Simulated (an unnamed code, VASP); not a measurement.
# SnHSeS in VASP and in the unnamed code

```
Sn S Se H
1.0
     3.67026    0.00000    0.00000
    -1.83513    3.17854    0.00000
     0.00000    0.00000   20.33300
Sn S Se H
1 1 1 1
Direct
  0.00000 0.00000 0.28263
  0.33333 0.66667 0.36065
  0.33333 0.66667 0.19672
  0.44444 0.55556 0.39065
```

Alike in both runs: task single point; functional PBE; dispersion D3(BJ); k mesh 9 × 9 × 1; occupations gaussian, width 0.05 eV; collinear spin.

|  | VASP | unnamed code |
| --- | --- | --- |
| version | VASP 6.6.1 | unnamed code |
| potentials or method | VASP PAW PBE potentials, release 64 (Sn_d, S, Se, H) | scalar-relativistic, plane waves, PAW |
| plane-wave cutoff (eV) | 400 | 420 |
| valence electrons in the cell | 27 | 37 |

The unnamed code gave:

```
gap on the k mesh at the Fermi level (eV) : none
rms of the force components (eV/Å)        : 13.809
net moment per atom (μB)                  : 0.00
```

Problem. What did VASP give for the same quantities?

Solution. gap on the k mesh at the Fermi level (eV): none; rms of the force components (eV/Å): 12.843; net moment per atom (μB): 0.00.

Atom by atom the forces differ by 0.971 eV/Å (rms over components). A gap of «none» marks a metal or a gap that the smearing closes. VASP's potentials hold 27 valence electrons a cell and the unnamed code's 37, so a difference there can come from the potentials and not from the codes. The unnamed code's warnings: seeded moment not kept.

Cost of the runs:

|  | VASP | unnamed code |
| --- | --- | --- |
| wall time | not given | 54 s |
| run on | 1 core | 1 thread |
| processor | virtual AMD Turin | Arm Neoverse V2 |
| launch command | `mpirun -np 1 vasp_std > vasp.out` | `dft run input.yaml --threads 1 --pin off --max-ram 3072MiB --backend cpu --events-out ev --progress --plain --runs-dir out` |

Each run was timed once on a host shared with other jobs, which can slow it. A run may also have computed things that aren't shown. The unnamed code was a development build.
